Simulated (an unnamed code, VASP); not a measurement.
# ZnCu: VASP beside the unnamed code

INCAR

```
  PREC = Accurate
  ENCUT = 520
  EDIFF = 1E-6
  ISMEAR = 0
  SIGMA = 0.15
  LREAL = False
  LASPH = True
  NELM = 60
  ALGO = Fast
  ISIF = 2
  LWAVE = False
  LCHARG = False
  GGA = PS
  NBANDS = 18
```

Contents of KPOINTS:

```
regular mesh
0
Gamma
  16 16 16
```

Contents of POSCAR:

```
ZnCu
1.0
    2.8861000000      0.0000000000      0.0000000000
    0.0000000000      3.0039000000      0.0000000000
    0.0000000000      0.0000000000      2.9450000000
Zn Cu
1 1
Direct
    0.5000000000      0.5000000000      0.5000000000
    0.0000000000      0.0000000000      0.0000000000
```

Input for the unnamed code:

```yaml
crystal:
  lattice:
    - [2.8861, 0.0, 0.0]
    - [0.0, 3.0039, 0.0]
    - [0.0, 0.0, 2.945]
  atoms:
    - { symbol: Zn, position: [0.5, 0.5, 0.5] }
    - { symbol: Cu, position: [0.0, 0.0, 0.0] }
basis:
  ecutwfc: 420
kpoints:
  mp_grid: { grid: [16, 16, 16] }
hamiltonian:
  xc: pbesol
scf:
  occupations: { method: gaussian, width: 0.15 }
output:
  forces: true
  stress: true
  eigenvalues: true
```

Change from the starting cell: strain -0.0200 x Voigt [1, -1, 0, 0, 0, 0], atoms carried along.

Alike in both runs: task single point; functional PBEsol; k mesh 16 × 16 × 16; occupations gaussian, width 0.15 eV; no spin polarisation.

|  | VASP | unnamed code |
| --- | --- | --- |
| version | VASP 6.6.1 | unnamed code |
| potentials or method | VASP PAW PBE potentials, release 64 (Zn, Cu) | scalar-relativistic, plane waves, PAW |
| plane-wave cutoff (eV) | 520 | 420 |
| valence electrons in the cell | 23 | 31 |

VASP gave:

- gap on the k mesh at the Fermi level (eV): none
- pressure (GPa): -3.7
- traceless stress, the component that is largest in VASP (GPa): -0.06

Q: What did the unnamed code give for the same quantities?

A: gap on the k mesh at the Fermi level (eV): none; pressure (GPa): -4.6; traceless stress, the component that is largest in VASP (GPa): -0.05.

VASP's potentials were made for PBE, not for PBEsol. A gap of «none» marks a metal or a gap that the smearing closes. With one functional, cell and mesh, what is left measures potentials, basis and numerics. VASP's potentials hold 23 valence electrons a cell and the unnamed code's 31, so a difference there can come from the potentials and not from the codes.

How long it took:

|  | VASP | unnamed code |
| --- | --- | --- |
| wall time | not given | 21 s |
| run on | 1 core | 1 thread |
| processor | Intel Xeon 6975P-C (Granite Rapids) | Arm Neoverse V1 |
| launch command | `mpirun -np 1 vasp_std > vasp.out` | `dft run input.yaml --threads 1 --pin off --max-ram 2560MiB --backend cpu --events-out ev --progress --plain --runs-dir out` |

Each time is that of a single run on a shared host, so it is rough. A run may also have computed things that aren't shown. The unnamed code was a development build.
